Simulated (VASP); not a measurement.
Set up this calculation in VASP 6.6.1, as the native input.

```yaml
Task: single point
Functional: PBEsol
Potentials_or_basis: VASP PAW PBE potentials, release 64 (Ni, Ti_sv)
Cutoff: 520 eV
k_mesh: 9 × 9 × 9
Occupations: fermi-dirac, width 0.05 eV
Spin: collinear spin, ferromagnetic start
Starting_moments: "[1.0, 1.0] μB"
Dipole_correction: no
Further_INCAR_settings: ALGO = Fast; EDIFF = 1e-06; NBANDS = 22
```

The structure of TiNi lies in POSCAR:

```
TiNi
1.0
    2.9680113906      0.0000000000      0.0000000000
    0.0000000000      2.9680113906      0.0000000000
    0.0000000000      0.0000000000      2.9680113906
Ni Ti
1 1
Direct
    0.0000000000      0.0000000000      0.0000000000
    0.5000000000      0.5000000000      0.5000000000
```

This cell differs from its parent crystal: volume scaled by 0.98.

These files were run (other wordings do the same):

INCAR

```
PREC     = Accurate       # precision mode
ENCUT    = 520            # plane-wave cutoff, eV
EDIFF    = 1E-6           # SCF threshold, eV
ISMEAR   = -1             # smearing method
SIGMA    = 0.05           # smearing width, eV
LREAL    = F              # projectors in reciprocal space
LASPH    = T              # aspherical terms in the spheres
NELM     = 150            # most SCF steps
ALGO     = Fast           # electronic algorithm
ISIF     = 2              # what is computed and relaxed
LWAVE    = F              # write WAVECAR
LCHARG   = F              # write CHGCAR
ISPIN    = 2              # spin polarisation
MAGMOM   = 1 1            # initial moments
LORBIT   = 11             # projections on sites
LMAXMIX  = 4              # l up to which the mixer works
GGA      = PS             # functional
NBANDS   = 22             # bands
```

KPOINTS

```
regular mesh
0
Gamma
  9 9 9
```

Potentials or basis: VASP PAW PBE potentials, release 64 (Ni, Ti_sv).

Command:

```bash
$ cat potpaw_PBE.64/Ni/POTCAR potpaw_PBE.64/Ti_sv/POTCAR > POTCAR
$ mpirun -np 1 vasp_std > vasp.out
```

Results of the run:

```json
{
 "Pressure": "0.1 GPa",
 "Band gap on the k mesh": "zero (filled and empty bands overlap)",
 "Net moment": "0.00 μB per cell",
 "Valence electrons inside the program's atomic spheres": "Ni 9.42; Ti 10.29"
}
```

Caveat: the PAW data sets were made with another functional, which shifts forces and pressure a little.

Run time: 23 s on 1 thread of Intel(R) Xeon(R) Platinum 8488C (Sapphire Rapids) (shared host), peak memory 0.17 GiB.
